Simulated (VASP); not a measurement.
## Zn2Ga: single point with PBEsol

The system is Zn2Ga, a slab with vacuum.

```
Zn Ga
1.0
     2.58970    0.00000    0.00000
    -1.29485    2.24274    0.00000
     0.00000    0.00000   20.91760
Zn Ga
2 1
Direct
  0.00000 0.00000 0.38631
  0.00000 0.00000 0.61369
  0.33333 0.66667 0.50000
```

| Property | Result |
| --- | --- |
| Program | VASP 6.6.1 |
| Task | single point |
| Functional | PBEsol |
| Potentials or basis | VASP PAW PBE potentials, release 64 (Zn, Ga_d) |
| Cutoff | 400 eV |
| k mesh | 16 × 16 × 1 |
| Occupations | fermi-dirac, width 0.1 eV |
| Spin | no spin polarisation |
| Dipole correction | yes |
| Further INCAR settings | ALGO = Normal; EDIFF = 1e-06; NBANDS = 26; NELMDL = -8 |

```json
{
 "Largest force": "0.405 eV/Å",
 "Band gap on the k mesh": "zero (an odd number of electrons rules out a gap without spin polarisation)"
}
```

Forces on the atoms (eV/Å):
```
Zn   0.000  0.000 -0.405
Zn   0.000  0.000  0.405
Ga   0.000  0.000  0.000
```

Levels at points of the mesh, in eV from the Fermi level:
| k point | band 14 | band 15 | band 16 | band 17 | band 18 | band 19 | band 20 | band 21 | band 22 | band 23 |
| --- | --- | --- | --- | --- | --- | --- | --- | --- | --- | --- |
| (0.00, 0.00, 0.00) | -7.28 | -7.28 | -7.28 | -7.28 | -6.02 | -3.14 | 0.79 | 3.46 | 3.92 | 5.09 |
| (0.50, 0.00, 0.00) | -6.94 | -6.93 | -4.49 | -4.00 | -2.06 | 0.03 | 0.31 | 1.88 | 4.23 | 5.74 |

Run time: 73 s on 1 thread of Intel Xeon 8481C, on a shared host, peak memory 0.23 GiB.

Caveat: the PAW data sets were made with another functional, which shifts forces and pressure a little.
